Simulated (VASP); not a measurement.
Write the native input for VASP 6.6.1 that does the following.

| Quantity | Value |
| --- | --- |
| Task | single point |
| Functional | PBEsol |
| Potentials or basis | VASP PAW PBE potentials, release 64 (C, N, H) |
| Cutoff | 520 eV |
| k mesh | 1 × 1 × 1 |
| Occupations | fermi-dirac, width 0.02 eV |
| Spin | no spin polarisation |
| Dipole correction | no |
| Further INCAR settings | LREAL = Auto; ALGO = Normal; EDIFF = 1e-07; NBANDS = 72 |

The structure of H3C2N lies in POSCAR:

```
H3C2N
1.0
    8.7876200000      0.0000000000      0.0000000000
    0.0000000000      8.7876200000      0.0000000000
    0.0000000000      0.0000000000      8.7876200000
C N H
12 6 18
Direct
    1.0313031287      0.3328204906      0.5549853089
    0.9506669610      0.3737530753      0.7029434591
    0.4901896077      0.0801923615      0.3895138843
    0.4551744386      0.1886062438      0.2793247774
    0.6273370947      0.8029933019      0.9872297619
    0.5381889522      0.8113801006      0.8581504435
    0.2119800356      0.6697604129      0.9191339635
    0.0938593157      0.7271138260      1.0306544889
    1.0264326405      0.7808485119      0.4700362556
    0.9240499703      0.9151624672      0.4718911378
    0.5335232975      0.3583791743      0.8903889790
    0.4675441132      0.3541800852      0.7341692062
    0.9032138395      0.4391405181      0.7996249269
    0.4238804136      0.2853559894      0.1956388647
    0.4710604236      0.8266060663      0.7459812782
    0.0192771194      0.7420666802      1.1390228526
    0.8332859181      1.0186717223      0.4775126826
    0.4111352107      0.3607006220      0.6131808157
    0.9823023754      0.2539936866      0.4828042178
    0.9811985498      0.4403240013      0.5097739775
    1.1457937417      0.3395231018      0.5758100601
    0.4531033431      0.1036799497      0.4929434819
    0.4601132047     -0.0256497209      0.3344136410
    0.6202930941      0.0759249945      0.4083471975
    0.6463980008      0.6812197159      1.0318265924
    0.7404052519      0.8435389787      0.9524990839
    0.5959520325      0.8927559453      1.0687307826
    0.2174195061      0.7112847392      0.8012066976
    0.3246271459      0.7073815208      0.9732555572
    0.2314733682      0.5506610436      0.9378534802
    0.9978469711      0.7128551303      0.3593464442
    1.1480241522      0.8049050824      0.4877885025
    0.9727093343      0.7099191818      0.5598671768
    0.5248064891      0.2418971235      0.9434181269
    0.6342900581      0.4093144674      0.8716011844
    0.4510663866      0.4388787863      0.9423598198
```

The input as run:

INCAR

```
ALGO     = Normal         # electronic algorithm
EDIFF    = 1E-7           # SCF threshold, eV
ENCUT    = 520            # plane-wave cutoff, eV
GGA      = PS             # functional
ISIF     = 2              # what is computed and relaxed
ISMEAR   = -1             # smearing method
LASPH    = True           # aspherical terms in the spheres
LCHARG   = False          # write CHGCAR
LREAL    = Auto         
LWAVE    = False          # write WAVECAR
NBANDS   = 72             # bands
NELM     = 80             # most SCF steps
PREC     = Accurate       # precision mode
SIGMA    = 0.02           # smearing width, eV
```

KPOINTS

```
k-points
0
Gamma
  1 1 1
```

Potentials or basis: VASP PAW PBE potentials, release 64 (C, N, H).

Run with:

```console
$ cat potpaw_PBE.64/C/POTCAR potpaw_PBE.64/N/POTCAR potpaw_PBE.64/H/POTCAR > POTCAR
$ mpirun -np 1 vasp_gam > vasp.out
```

Results of the run:

* Pressure: 1.2 GPa
* Largest force: 9.857 eV/Å
* Band gap on the k mesh: 5.59 eV

Caveat: the k points lie up to 0.72 Å⁻¹ apart; the PAW data sets were made with another functional, which shifts forces and pressure a little.

Wall time 2.4 min on 1 thread of Intel(R) Xeon(R) Platinum 8259CL CPU @ 2.50GHz (Skylake/Cascade Lake) (shared host), peak memory 0.7 GiB.
